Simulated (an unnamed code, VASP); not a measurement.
# Two plane-wave programs on Au

```
Au
1.0
     2.91921    0.00000    0.00000
    -1.45960    2.52811    0.00000
     0.00000    0.00000    4.91232
Au
2
Direct
  0.33333 0.66667 0.75000
  0.66667 0.33333 0.25000
```

Change from the starting cell: volume scaled by 1.02, ions relaxed.

Alike in both runs: functional PBE; k mesh 18 × 18 × 10; occupations fermi-dirac, width 0.05 eV; no spin polarisation.

The unnamed code relaxed the structure, and its values are those at the end. VASP's run is a single point on that final structure, the one shown.

|  | VASP | unnamed code |
| --- | --- | --- |
| version | VASP 6.6.1 | unnamed code |
| potentials or method | VASP PAW PBE potentials, release 64 (Au) | plane-wave PAW, scalar-relativistic |
| plane-wave cutoff (eV) | 520 | 420 |
| valence electrons in the cell | 22 | 38 |

```tsv
	VASP	unnamed code	unnamed code less VASP
pressure (GPa)	-1.0	-0.8	+0.22
```

VASP's potentials hold 22 valence electrons a cell and the unnamed code's 38, so a difference there can come from the potentials and not from the codes. The unnamed code's warnings: stress scf threshold loose.

Neither program's run includes spin-orbit coupling.

Cost of the runs:

|  | unnamed code | VASP |
| --- | --- | --- |
| wall time | 12 s | not given |
| run on | 1 thread | 1 core |
| processor | Arm Neoverse V1 | Intel Xeon 6975P-C (Granite Rapids) |
| launch command | `dft run input.yaml --threads 1 --pin off --max-ram 3072MiB --backend cpu --events-out ev --progress --plain --runs-dir out` | `mpirun -np 1 vasp_std > vasp.out` |

Each run was timed once on a shared host, so it is rough. The unnamed code's time covers its whole relaxation. The unnamed code was a development build.
